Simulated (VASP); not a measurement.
# LiH (Fm-3m) in VASP: a run that goes wrong, beside a sound one

Two runs on LiH: the first has a flaw, the second is sound.

All numbers are computed with VASP 6.6.1; they aren't measurements. Logs are shortened: lines on timing, memory, paths and dates and some standing lists are left out, and cuts for length are marked.

### 1 The cell of the first run

The structure is cubic, space group Fm-3m (No. 225). Conventional cell: a = 4.074 Å, b = 4.074 Å, c = 4.074 Å, α = 90.00°, β = 90.00°, γ = 90.00°. Li (site symmetry m-3m) has 6 H at 2.04 Å within 2.7 Å. Within 2.7 Å of H (site symmetry m-3m) lie 6 Li at 2.04 Å.

### 2 A run with an altered input

The input, POSCAR:

```
LiH
1.0
    0.0000000000      2.0367500000      2.0367500000
    2.0367500000      0.0000000000      2.0367500000
    2.0367500000      2.0367500000      0.0000000000
Li H
1 1
Direct
    0.0000000000      0.0000000000      0.0000000000
    0.5000000000      0.5000000000      0.5000000000
```

The input, INCAR.step1:

```
SYSTEM = LiH
ALGO = Normal ; EDIFF = 1E-6
EFERMI = MIDGAP ; ENCUT = 580
GGA = PE ; GGA_COMPAT = .FALSE.
ISMEAR = 0 ; LASPH = .TRUE.
LCHARG = .TRUE. ; LREAL = .FALSE.
LWAVE = .FALSE. ; NBANDS = 18
NELM = 120 ; PREC = Accurate
SIGMA = 0.03
```

The input, KPOINTS.step1:

```
k-points
0
Gamma
  9 9 9
```

The input, INCAR.step2:

```
SYSTEM = LiH
ALGO = Normal ; EDIFF = 1E-6
EFERMI = MIDGAP ; EMAX = 9.4559
EMIN = -15.5441 ; ENCUT = 580
GGA = PE ; GGA_COMPAT = .FALSE.
ICHARG = 11 ; ISMEAR = -5
LASPH = .TRUE. ; LCHARG = .FALSE.
LORBIT = 11 ; LREAL = .FALSE.
LWAVE = .FALSE. ; NBANDS = 18
NEDOS = 2001 ; NELM = 99
PREC = Accurate
```

The input, KPOINTS.step2:

```
Automatic mesh
0
Gamma
  1 1 1
  0 0 0
```

Potentials or basis: VASP PAW PBE potentials, release 64 (Li_sv, H).

On the command line:

```console
cat potpaw_PBE.64/Li_sv/POTCAR potpaw_PBE.64/H/POTCAR > POTCAR
cp INCAR.step1 INCAR
cp KPOINTS.step1 KPOINTS
mpirun -np 1 vasp_std > vasp.out
cp INCAR.step2 INCAR
cp KPOINTS.step2 KPOINTS
mpirun -np 1 vasp_std > vasp.out
```

OUTCAR:

```text
SYSTEM = LiH
   EDIFF = 1E-6
   EFERMI = MIDGAP
   EMIN = -15.5441
   ENCUT = 580
   GGA = PE
   ICHARG = 11
   ISMEAR = -5
   LASPH = .TRUE.
   LORBIT = 11
   LREAL = .FALSE.
   NELM = 99
   PREC = Accurate

|       ---->  I REFUSE TO CONTINUE WITH THIS SICK JOB ... BYE!!! <----       |
|                                                                             |
 -----------------------------------------------------------------------------
```

On the terminal:

```text
POSCAR found type information on POSCAR LiH
 POSCAR found :  2 types and       2 ions
[... 17 lines left out ...]

1
```

OUTCAR.step1:

```text
SYSTEM = LiH
   EDIFF = 1E-6
   EFERMI = MIDGAP
   ENCUT = 580
   GGA = PE
   ISMEAR = 0
   LASPH = .TRUE.
[... 220 lines left out ...]
      0.00000      0.00000      0.00000         0.000000      0.000000      0.000000
      2.03675      2.03675      2.03675         0.000000     -0.000000      0.000000
 -----------------------------------------------------------------------------------
    total drift:                                0.000000     -0.000000     -0.000000

  FREE ENERGIE OF THE ION-ELECTRON SYSTEM (eV)
  ---------------------------------------------------
  free  energy   TOTEN  =        -6.1228744255 eV

  energy  without entropy=       -6.1228744255  energy(sigma->0) =       -6.12287443
```

OSZICAR.step1:

```text
N       E                     dE             d eps       ncg     rms          rms(c)
DAV:   1     0.363159457726E+01    0.36316E+01   -0.14144E+03  1268   0.217E+02
DAV:   2    -0.617469925325E+01   -0.98063E+01   -0.96447E+01  1760   0.526E+01
DAV:   3    -0.636317976108E+01   -0.18848E+00   -0.18813E+00  1452   0.588E+00
DAV:   4    -0.636352896763E+01   -0.34921E-03   -0.34918E-03  1568   0.270E-01
DAV:   5    -0.636352975779E+01   -0.79016E-06   -0.79015E-06  1502   0.122E-02    0.285E+00
DAV:   6    -0.618115164486E+01    0.18238E+00   -0.13942E-01  1662   0.601E-01    0.142E+00
DAV:   7    -0.612123652059E+01    0.59915E-01   -0.16463E-01  1674   0.732E-01    0.219E-01
DAV:   8    -0.612293037149E+01   -0.16939E-02   -0.28377E-03  1700   0.180E-01    0.368E-02
DAV:   9    -0.612288009761E+01    0.50274E-04   -0.10149E-04  1630   0.216E-02    0.449E-03
DAV:  10    -0.612287525521E+01    0.48424E-05   -0.32508E-06  1582   0.729E-03    0.217E-03
DAV:  11    -0.612287442548E+01    0.82974E-06   -0.94784E-08   892   0.976E-04
   1 F= -.61228744E+01 E0= -.61228744E+01  d E =0.000000E+00
```

It took 4.9 s on 1 thread of Intel Xeon 6975P-C (Granite Rapids), shared host; peak memory 0.13 GiB.

The program refused the input. What is wrong with the input: tetrahedra on too few k points (KPAR = left out; k = 1 × 1 × 1).

### 3 Single point, PBE

POSCAR is that of step 2.

Edit INCAR.step1 of step 2 so:

```diff
@@ -2,3 +2,3 @@
 ALGO = Normal ; EDIFF = 1E-6
-EFERMI = MIDGAP ; ENCUT = 580
+EFERMI = MIDGAP ; ENCUT = 800
 GGA = PE ; GGA_COMPAT = .FALSE.
```

KPOINTS.step1 is that of step 2.

The input, INCAR.step2:

```
SYSTEM = LiH
ALGO = Normal ; EDIFF = 1E-6
EFERMI = MIDGAP ; EMAX = 9.454
EMIN = -15.546 ; ENCUT = 800
GGA = PE ; GGA_COMPAT = .FALSE.
ICHARG = 11 ; ISMEAR = -5
LASPH = .TRUE. ; LCHARG = .FALSE.
LORBIT = 11 ; LREAL = .FALSE.
LWAVE = .FALSE. ; NBANDS = 18
NEDOS = 4001 ; NELM = 120
PREC = Accurate
```

The input, KPOINTS.step2:

```
Automatic mesh
0
Gamma
  34 34 34
  0 0 0
```

Potentials or basis: VASP PAW PBE potentials, release 64 (Li_sv, H).

On the command line:

```console
cat potpaw_PBE.64/Li_sv/POTCAR potpaw_PBE.64/H/POTCAR > POTCAR
cp INCAR.step1 INCAR
cp KPOINTS.step1 KPOINTS
mpirun -np 1 vasp_std > vasp.out
cp INCAR.step2 INCAR
cp KPOINTS.step2 KPOINTS
mpirun -np 1 vasp_std > vasp.out
```

It took 2.3 min on 1 thread of Intel Xeon 6975P-C (Granite Rapids), shared host; peak memory 0.5 GiB.

The run converged. Its results:

| Item | Value |
| --- | --- |
| Band gap on the k mesh | 3.02 eV |
| Valence electrons inside the program's atomic spheres | Li 2.08; H 0.54 |

Levels at points of the mesh, in eV from the valence-band top:
```
           k point  band 1  band 2  band 3  band 4  band 5  band 6
(0.00, 0.00, 0.00)  -44.33   -5.26   15.47   17.41   17.41   17.41
(0.50, 0.00, 0.00)  -44.29   -2.49    4.79   13.25   16.07   16.07
(0.50, 0.50, 0.00)  -44.28    0.00    3.02   10.58   10.58   13.69
```

A k mesh can miss the band edges. A hybrid or GW would open this gap; PBE tends to underestimate it.
